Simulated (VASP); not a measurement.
Set up this calculation in VASP 6.6.1, as the native input.

```
Task                   : relaxation of the atoms
Functional             : PBE
Potentials or basis    : VASP PAW PBE potentials, release 64 (Si, O)
Cutoff                 : 520 eV
k mesh                 : 7 × 7 × 6
Occupations            : fermi-dirac, width 0.02 eV
Spin                   : no spin polarisation
Dipole correction      : no
Further INCAR settings : ALGO = Normal; EDIFF = 1e-07; IBRION = 2; EDIFFG = -0.02; NSW = 80
```

The structure of SiO2 lies in POSCAR:

```
SiO2
1.0
    4.7429520545      0.0000000000      0.0000000000
   -2.3714760273      4.1075169682      0.0000000000
    0.0000000000      0.0000000000      5.2689975850
Si O
3 6
Direct
    0.4550977277      0.0000000000      0.8333333333
    0.0000000000      0.4550977277      0.1666666667
    0.5449022723      0.5449022723      0.5000000000
    0.4030885748      0.2910146701      0.7334557890
    0.2910146701      0.4030885748      0.2665442110
    0.7089853299      0.1120739047      0.0667891223
    0.5969114252      0.8879260953      0.5998775444
    0.8879260953      0.5969114252      0.4001224556
    0.1120739047      0.7089853299      0.9332108777
```

One way to write it, as run:

INCAR

```
PREC = Accurate ; ENCUT = 520
EDIFF = 1E-7 ; ISMEAR = -1
SIGMA = 0.02 ; LREAL = F
LASPH = T ; NELM = 120
ALGO = Normal ; ISIF = 2
LWAVE = F ; LCHARG = F
GGA = PE ; IBRION = 2
NSW = 80 ; EDIFFG = -0.02
GGA_COMPAT = F ; NELMIN = 4
```

KPOINTS

```
Automatic mesh
0
Gamma
  7 7 6
```

Potentials or basis: VASP PAW PBE potentials, release 64 (Si, O).

The run is started by

```console
$ cat potpaw_PBE.64/Si/POTCAR potpaw_PBE.64/O/POTCAR > POTCAR
$ mpirun -np 1 vasp_std > vasp.out
```

It gave:

| Property | Result |
| --- | --- |
| Energy gained by relaxing | 2.5 meV/atom |
| Ionic steps | 8 |
| Pressure after relaxing | 7.9 GPa |
| Largest force after relaxing | 0.008 eV/Å |
| Band gap on the k mesh | 6.14 eV (least direct gap 6.31 eV) |

Caveat: an odd mesh through Γ misses points on the zone boundary, where band edges can lie.

Wall time 3.4 min on 1 thread of Intel(R) Xeon(R) 6975P-C (Granite Rapids), with other jobs on the host, peak memory 0.26 GiB.
